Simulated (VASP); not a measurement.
# Al2BAs2 (P4mm) in VASP: single point with PBE

Aim: the single point of Al2BAs2 with PBE.

All numbers are computed with VASP 6.6.1; they aren't measurements. Logs are shortened: lines on timing, memory, paths and dates and some standing lists are left out, and cuts for length are marked.

## (1) The cell of the first run

Symmetry: P4mm, No. 99, tetragonal system. Conventional cell: a = 3.976 Å, b = 3.976 Å, c = 5.571 Å, α = 90.00°, β = 90.00°, γ = 90.00°. Within 3.0 Å of Al (site symmetry 2mm) lie 2 B at 2.13 Å and 2 As at 2.57 to 3.00 Å and 4 Al at 2.81 Å. Within 2.8 Å of B (site symmetry 4mm) lie 4 Al at 2.13 Å. Within 3.4 Å of As (site symmetry 2mm) lie 2 Al at 2.57 to 3.00 Å and 4 As at 2.81 Å and 2 B at 2.99 Å.

## (2) Single point, PBE

Input file POSCAR:

```
Al2BAs2
1.0
    3.9757219555      0.0000000000      0.0000000000
    0.0000000000      3.9757219555      0.0000000000
    0.0000000000      0.0000000000      5.5713334503
Al B As
2 1 2
Direct
    0.5000000000      0.0000000000      0.1164211766
    0.0000000000      0.5000000000      0.1164211766
    0.5000000000      0.5000000000      0.2523380579
    0.5000000000      0.0000000000      0.6542862195
    0.0000000000      0.5000000000      0.6542862195
```

Input file INCAR.step1:

```
SYSTEM = Al2BAs2
PREC     = Accurate       ! precision mode
ENCUT    = 420            ! plane-wave cutoff, eV
EDIFF    = 1E-6           ! SCF threshold, eV
ISMEAR   = 0              ! smearing method
SIGMA    = 0.1            ! smearing width, eV
LREAL    = .False.        ! projectors in reciprocal space
LASPH    = .True.         ! aspherical terms in the spheres
NELM     = 120            ! most SCF steps
ALGO     = Normal         ! electronic algorithm
ISIF     = 2              ! what is computed and relaxed
LWAVE    = .False.        ! write WAVECAR
LCHARG   = .True.         ! write CHGCAR
GGA      = PE             ! functional
NBANDS   = 18             ! bands
GGA_COMPAT= .False.      
NEDOS    = 2001           ! points of the DOS
LORBIT   = 11             ! projections on sites
```

Input file KPOINTS.step1:

```
Automatic mesh
0
Gamma
  10 10 8
  0 0 0
```

Input file INCAR.step2:

```
SYSTEM = Al2BAs2
PREC     = Accurate       ! precision mode
ENCUT    = 420            ! plane-wave cutoff, eV
EDIFF    = 1E-6           ! SCF threshold, eV
ISMEAR   = -5             ! smearing method
SIGMA    = 0.1            ! smearing width, eV
LREAL    = .False.        ! projectors in reciprocal space
LASPH    = .True.         ! aspherical terms in the spheres
NELM     = 120            ! most SCF steps
ALGO     = Normal         ! electronic algorithm
ISIF     = 2              ! what is computed and relaxed
LWAVE    = .False.        ! write WAVECAR
LCHARG   = .False.        ! write CHGCAR
GGA      = PE             ! functional
LORBIT   = 11             ! projections on sites
NBANDS   = 18             ! bands
NEDOS    = 1001           ! points of the DOS
ICHARG   = 11             ! starting density
GGA_COMPAT= .False.
```

Input file KPOINTS.step2:

```
Automatic mesh
0
Gamma
  15 15 12
  0 0 0
```

Potentials or basis: VASP PAW PBE potentials, release 64 (Al, B, As).

On the command line:

```
$ cat potpaw_PBE.64/Al/POTCAR potpaw_PBE.64/B/POTCAR potpaw_PBE.64/As/POTCAR > POTCAR
$ cp INCAR.step1 INCAR
$ cp KPOINTS.step1 KPOINTS
$ mpirun -np 1 vasp_std > vasp.out
$ cp INCAR.step2 INCAR
$ cp KPOINTS.step2 KPOINTS
$ mpirun -np 1 vasp_std > vasp.out
```

OUTCAR:

```text
SYSTEM = Al2BAs2
   PREC = Accurate
   ENCUT = 420
   EDIFF = 1E-6
   ISMEAR = -5
   LREAL = .False.
   LASPH = .True.
   NELM = 120
   ISIF = 2
   GGA = PE
   LORBIT = 11
   ICHARG = 11

 ion  position               nearest neighbor table
   1  0.500  0.000  0.116-   3 2.13   3 2.13   4 2.57   2 2.81   2 2.81   2 2.81   2 2.81   4 3.00

   2  0.000  0.500  0.116-   3 2.13   3 2.13   5 2.57   1 2.81   1 2.81   1 2.81   1 2.81   5 3.00

   3  0.500  0.500  0.252-   1 2.13   2 2.13   1 2.13   2 2.13
   4  0.500  0.000  0.654-   1 2.57   5 2.81   5 2.81   5 2.81   5 2.81   1 3.00
   5  0.000  0.500  0.654-   2 2.57   4 2.81   4 2.81   4 2.81   4 2.81   2 3.00

  LATTYP: Found a simple tetragonal cell.
 ALAT       =     3.9757219555
 C/A-ratio  =     1.4013388040

  Lattice vectors:

 A1 = (   3.9757219555,   0.0000000000,   0.0000000000)
 A2 = (   0.0000000000,   3.9757219555,   0.0000000000)
 A3 = (   0.0000000000,   0.0000000000,   5.5713334503)

Analysis of symmetry for initial positions (statically):
=====================================================================
 Subroutine PRICEL returns:
 Original cell was already a primitive cell.

 Routine SETGRP: Setting up the symmetry group for a
 simple tetragonal supercell.

 Subroutine GETGRP returns: Found  8 space group operations
 (whereof  8 operations were pure point group operations)
 out of a pool of 16 trial point group operations.

The static configuration has the point symmetry C_4v.

Analysis of symmetry for dynamics (positions and initial velocities):
=====================================================================
 Subroutine PRICEL returns:
 Original cell was already a primitive cell.

 Routine SETGRP: Setting up the symmetry group for a
 simple tetragonal supercell.

 Subroutine GETGRP returns: Found  8 space group operations
 (whereof  8 operations were pure point group operations)
 out of a pool of 16 trial point group operations.

The dynamic configuration has the point symmetry C_4v.

 Subroutine INISYM returns: Found  8 space group operations
 (whereof  8 operations are pure point group operations),
 and found     1 'primitive' translations

----------------------------------------------------------------------------------------

                                     Primitive cell

  volume of cell :      88.0625

  direct lattice vectors                    reciprocal lattice vectors
     3.975721956  0.000000000  0.000000000     0.251526644  0.000000000  0.000000000
     0.000000000  3.975721956  0.000000000     0.000000000  0.251526644  0.000000000
     0.000000000  0.000000000  5.571333450     0.000000000  0.000000000  0.179490244

  length of vectors
     3.975721956  3.975721956  5.571333450     0.251526644  0.251526644  0.179490244

  position of ions in fractional coordinates (direct lattice)
     0.500000000  0.000000000  0.116421177
     0.000000000  0.500000000  0.116421177
     0.500000000  0.500000000  0.252338058
     0.500000000  0.000000000  0.654286220
     0.000000000  0.500000000  0.654286220

  ion indices of the primitive-cell ions
   primitive index   ion index
                 1           1
                 2           2
                 3           3
                 4           4
                 5           5

----------------------------------------------------------------------------------------

 KPOINTS: Automatic mesh

Automatic generation of k-mesh.
 Grid dimensions read from file:
 generate k-points for:   15   15   12

 Generating k-lattice:

  Cartesian coordinates                     Fractional coordinates (reciprocal lattice)
     0.016768443  0.000000000  0.000000000     0.066666667  0.000000000  0.000000000
     0.000000000  0.016768443  0.000000000     0.000000000  0.066666667  0.000000000
     0.000000000  0.000000000  0.014957520     0.000000000  0.000000000  0.083333333

  Length of vectors
     0.016768443  0.016768443  0.014957520

  Shift w.r.t. Gamma in fractional coordinates (k-lattice)
     0.000000000  0.000000000  0.000000000

 TETIRR: Found   4038 inequivalent tetrahedra from    16200

 Subroutine IBZKPT returns following result:
 ===========================================

 Found    252 irreducible k-points:

 Following reciprocal coordinates:
            Coordinates               Weight
  0.000000  0.000000  0.000000      1.000000
  0.066667  0.000000  0.000000      4.000000
  0.133333  0.000000  0.000000      4.000000
  0.200000  0.000000  0.000000      4.000000
  0.266667  0.000000  0.000000      4.000000
  0.333333  0.000000  0.000000      4.000000
[... 16 lines left out ...]
  0.266667  0.200000  0.000000      8.000000
  0.333333  0.200000  0.000000      8.000000
 [... further k-points ...]
   k-points           NKPTS =    252   k-points in BZ     NKDIM =    252   number of bands    NBANDS=     18
   number of dos      NEDOS =   1001   number of ions     NIONS =      5
   total plane-waves  NPLWV =  31360
   dimension x,y,z NGX =    28 NGY =   28 NGZ =   40
   dimension x,y,z NGXF=    56 NGYF=   56 NGZF=   80
   ions per type =               2   1   2
   NGX,Y,Z   is equivalent  to a cutoff of  11.71, 11.71, 11.94 a.u.
   NGXF,Y,Z  is equivalent  to a cutoff of  23.42, 23.42, 23.87 a.u.
 SYSTEM =  Al2BAs2
   PREC   = accura    normal or accurate (medium, high low for compatibility)
   ISTART =      0    job   : 0-new  1-cont  2-samecut
   ICHARG =     11    charge: 1-file 2-atom 10-const
   ISPIN  =      1    spin polarized calculation?
   LNONCOLLINEAR =      F non collinear calculations
   LSORBIT =      F    spin-orbit coupling
   LASPH  =      T    aspherical Exc in radial PAW
   ENCUT  =  420.0 eV  30.87 Ry    5.56 a.u.   6.64  6.64  9.31*2*pi/ulx,y,z
   NELM   =    120;   NELMIN=  2; NELMDL=  0     # of ELM steps
   EDIFF  = 0.1E-05   stopping-criterion for ELM
   LREAL  =      F    real-space projection
   EDIFFG = 0.1E-04   stopping-criterion for IOM
   NSW    =      0    number of steps for IOM
   IBRION =     -1    ionic relax: 0-MD 1-quasi-New 2-CG
   NFREE  =      0    steps in history (QN), initial steepest desc. (CG)
   ISIF   =      2    stress and relaxation
   ISYM   =      2    0-nonsym 1-usesym 2-fastsym
   POTIM  = 0.5000    time-step for ionic-motion
   TEBEG  =    0.0;   TEEND  =   0.0 temperature during run
   PSTRESS=    0.0 pullay stress
   NELECT =      19.0000    total number of electrons
   NUPDOWN=      -1.0000    fix difference up-down
   EMIN   =  10.00;   EMAX   =-10.00  energy-range for DOS
   EFERMI =   0.00;   METHOD = LEGACY
   ISMEAR =    -5;   SIGMA  =   0.10  broadening in eV -4-tet -1-fermi 0-gaus
   EFERMI_NEDOS =   21; number of points for ismear=-14 and -15
   IALGO  =     38    algorithm
   IMIX   =      4    mixing-type and parameters
     AMIX     =   0.40;   BMIX     =  1.00
     AMIX_MAG =   1.60;   BMIX_MAG =  1.00
  volume/ion in A,a.u.               =      17.61       118.86
  Fermi-wavevector in a.u.,A,eV,Ry     =   0.981889  1.855501 13.117454  0.964106
  Thomas-Fermi vector in A             =   2.112930
   LORBIT       =     11    0 simple, 1 ext, 2 COOP (PROOUT), +10 PAW based schemes
   GGA     = PE    functional components
   LHFCALC =     F    Hartree Fock is set to
   AEXX    =    0.0000 exact exchange contribution
   IVDW    =     0    specifies the selected vdW correction
   LEPSILON=     F    determine dielectric tensor
   LRPA    =     F    only Hartree local field effects (RPA)
 non-spin polarized calculation
 Fermi weights with tetrahedron method with Bloechl corrections
  energy-cutoff  :      420.00
  volume of cell :       88.06
 maximum number of plane-waves:      1744
 NGX is ok and might be reduce to    28

 number of electron      19.0000002 magnetization

 Free energy of the ion-electron system (eV)
  ---------------------------------------------------
  ext. energy  EPLUGINS =         0.00000000
  ---------------------------------------------------
  free energy    TOTEN  =       -21.64304841 eV

  energy without entropy =      -21.64304841  energy(sigma->0) =      -21.64304841

 E-fermi :   5.6616     XC(G=0): -10.0101

 val. band max:        5.6765639459   @ k =   0.4667   0.2667   0.5000
 cond. band min:       5.5289083959   @ k =   0.4000   0.0667   0.0833
 fundamental gap:     -0.1476555501
 Fermi energy:         5.6615964919

 k-point     1 :       0.0000    0.0000    0.0000
  band No.  band energies     occupation
      1      -7.7125      2.00000
      2      -3.4526      2.00000
      3      -1.9301      2.00000
      4      -0.4199      2.00000
      5       1.8644      2.00000
      6       1.8644      2.00000
[... 10 lines left out ...]
     17      10.3665      0.00000
     18      12.2991      0.00000

 k-point     2 :       0.0667    0.0000    0.0000
  band No.  band energies     occupation
      1      -7.6753      2.00000
      2      -3.4225      2.00000
      3      -2.0714      2.00000
      4      -0.3846      2.00000
      5       1.8730      2.00000
      6       1.9002      2.00000
[... 10 lines left out ...]
     17      10.4986      0.00000
     18      12.3533      0.00000

 k-point     3 :       0.1333    0.0000    0.0000
  band No.  band energies     occupation
      1      -7.5640      2.00000
      2      -3.3367      2.00000
      3      -2.4472      2.00000
      4      -0.2775      2.00000
      5       1.8248      2.00000
      6       2.0065      2.00000
[... 412 lines left out ...]
 k-point    23 :       0.2667    0.2000    0.0000
  band No.  band energies     occupation
      1      -6.8066      2.00000
      2      -3.7533      2.00000
      3      -2.7642      2.00000
      4       0.2609      2.00000
      5       0.7556      2.00000
      6       1.8735      2.00000
[... 10 lines left out ...]
     17      12.2239      0.00000
     18      12.3981      0.00000

 k-point    24 :       0.3333    0.2000    0.0000
  band No.  band energies     occupation
      1      -6.4923      2.00000
      2      -4.2065      2.00000
      3      -2.5500      2.00000
      4       0.3394      2.00000
      5       0.9169      2.00000
      6       1.5190      2.00000
[... 10 lines left out ...]
     17      12.3803      0.00000
     18      12.9268      0.00000

 [... further k-points ...]

------------------------ aborting loop because EDIFF is reached ----------------------------------------

  FORCE on cell =-STRESS in cart. coord.  units (eV):
  Direction    XX          YY          ZZ          XY          YZ          ZX
  --------------------------------------------------------------------------------------
  -------------------------------------------------------------------------------------
  Total       -0.4159809     -0.4159809      0.2941263      0.0000000      0.0000000      0.0000000
  in kB       -7.5682033     -7.5682033      5.3512252      0.0000000      0.0000000      0.0000000
  external PRESSURE =      -3.2617271 kB  Pullay stress =       0.0000000 kB

 VOLUME and BASIS-vectors are now :
 -----------------------------------------------------------------------------
  energy-cutoff  :      420.00
  volume of cell :       88.06
      direct lattice vectors                 reciprocal lattice vectors
     3.975721956  0.000000000  0.000000000     0.251526644  0.000000000  0.000000000
     0.000000000  3.975721956  0.000000000     0.000000000  0.251526644  0.000000000
     0.000000000  0.000000000  5.571333450     0.000000000  0.000000000  0.179490244

 POSITION                                       TOTAL-FORCE (eV/Angst)
 -----------------------------------------------------------------------------------
      1.98786      0.00000      0.64862         0.000000      0.000000      0.046806
      0.00000      1.98786      0.64862         0.000000      0.000000      0.046806
      1.98786      1.98786      1.40586         0.000000     -0.000000     -0.066353
      1.98786      0.00000      3.64525        -0.000000      0.000000     -0.013629
      0.00000      1.98786      3.64525         0.000000      0.000000     -0.013629
 -----------------------------------------------------------------------------------
    total drift:                                0.000000     -0.000000      0.020760

  FREE ENERGIE OF THE ION-ELECTRON SYSTEM (eV)
  ---------------------------------------------------
  free  energy   TOTEN  =       -21.6430484052 eV

  energy  without entropy=      -21.6430484052  energy(sigma->0) =      -21.64304841

 total charge

# of ion       s       p       d       tot
------------------------------------------
    1        0.415   0.385   0.000   0.800
    2        0.415   0.385   0.000   0.800
    3        0.719   1.039   0.000   1.759
    4        1.303   1.315   0.040   2.658
    5        1.303   1.315   0.040   2.658
--------------------------------------------------
tot          4.156   4.439   0.080   8.675
```

Run time: 3.3 min. Hardware: 1 thread of Intel Xeon (Emerald Rapids), shared host; peak memory 0.39 GiB.

What came out:

```yaml
Valence_electrons_inside_the_program's_atomic_spheres: Al 0.80; B 1.76; As 2.66
```

Levels at points of the mesh, in eV from the Fermi level:
| k point | band 6 | band 7 | band 8 | band 9 | band 10 | band 11 | band 12 | band 13 | band 14 | band 15 |
| --- | --- | --- | --- | --- | --- | --- | --- | --- | --- | --- |
| (0.00, 0.00, 0.00) | -3.80 | -1.47 | -1.47 | -0.29 | -0.26 | 2.05 | 2.16 | 3.71 | 3.71 | 4.58 |
| (0.00, 0.00, 0.50) | -2.94 | -2.61 | -2.61 | -1.78 | -1.40 | 0.79 | 2.89 | 4.34 | 4.34 | 5.26 |

Caveat: an odd number of electrons without spin polarisation forces a metal; a magnetic or distorted state may lie lower.
